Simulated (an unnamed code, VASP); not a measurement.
Eu: VASP beside the unnamed code

POSCAR

```
Eu
1.0
   -2.2274745855      2.2274745855      2.2274745855
    2.2274745855     -2.2274745855      2.2274745855
    2.2274745855      2.2274745855     -2.2274745855
Eu
1
Direct
    0.0000000000      0.0000000000      0.0000000000
```

File INCAR.step1:

```
  PREC = Accurate
  ENCUT = 520
  ISMEAR = 1
  SIGMA = 0.01
  LREAL = F
  LASPH = T
  NELM = 150
  ISPIN = 2
  MAGMOM = 7.31
  LMAXMIX = 6
  NBANDS = 18
  GGA = PE
  ALGO = Normal
  EDIFF = 1E-4
  LWAVE = T
  LCHARG = F
```

Contents of INCAR.step2:

```
  PREC = Accurate
  ENCUT = 520
  EDIFF = 1E-7
  ISMEAR = 1
  SIGMA = 0.01
  LREAL = F
  LASPH = T
  NELM = 150
  ALGO = Normal
  ISIF = 2
  LWAVE = F
  LCHARG = T
  ISPIN = 2
  MAGMOM = 7.31
  LORBIT = 11
  LMAXMIX = 6
  METAGGA = R2SCAN
  LMIXTAU = T
  LELF = T
  LVHAR = T
  NBANDS = 18
  ISTART = 1
```

The input KPOINTS:

```
regular mesh
0
Gamma
  10 10 10
```

Input for the unnamed code:

```yaml
crystal:
  lattice:
    - [-2.2274745855, 2.2274745855, 2.2274745855]
    - [2.2274745855, -2.2274745855, 2.2274745855]
    - [2.2274745855, 2.2274745855, -2.2274745855]
  atoms:
    - { symbol: Eu, position: [0.0, 0.0, 0.0], spin: 7.31 }
hamiltonian:
  xc: r2scan
  pseudopotentials:
    kind: paw
    paw:
      Eu: "pseudopotentials/Eu.paw"
basis:
  ecutwfc: 500
  fft_grid_basis: typed
kpoints:
  mp_grid: { grid: [10, 10, 10], shift: [0, 0, 0] }
magnetization:
  spin_polarized: true
scf:
  occupations: { method: cold, width: 0.01 }
  lower_state_search: "off"
output:
  stress: true
```

Alike in both runs: task single point; functional r2SCAN; k mesh 10 × 10 × 10; collinear spin.

|  | VASP | unnamed code |
| --- | --- | --- |
| version | VASP 6.6.1 | unnamed code |
| potentials or method | VASP PAW PBE potentials, release 64 (Eu) | plane waves (500 eV) with PAW, scalar-relativistic |
| plane-wave cutoff (eV) | 520 | 500 |
| occupations | methfessel-paxton of order 1, width 0.01 eV | cold, width 0.01 eV |
| valence electrons in the cell | 17 | 17 |

|  | VASP | unnamed code | unnamed code less VASP |
| --- | --- | --- | --- |
| pressure (GPa) | -0.3 | -0.1 | +0.16 |
| net moment per atom (μB) | 7.74 | 8.01 | +0.274 |
| size of the moment on the site where the two differ most (μB) | 6.70 | 7.38 | +0.677 |

The net moments are unlike, so the other rows may belong to different states. VASP's potentials were made for PBE, not for r2SCAN. Site moments also hang on the region over which each program counts them. The unnamed code's warnings: stability check not made.

Spin-orbit coupling is off throughout.

Cost of the runs:

|  | VASP | unnamed code |
| --- | --- | --- |
| wall time | not given | 9.4 s |
| run on | 1 core | 2 threads |
| processor | AMD EPYC 9R45 (Zen 5) | Arm Neoverse V2 |
| launch command | `mpirun -np 1 vasp_std > vasp.out` | `dft run input.yaml --threads 2 --pin off --max-ram 5120MiB --backend cpu --events-out ev --progress --plain --runs-dir out` |

Each time is that of a single run on a host shared with other jobs, which can slow it. A run may also have computed things that aren't shown. The unnamed code was a development build.
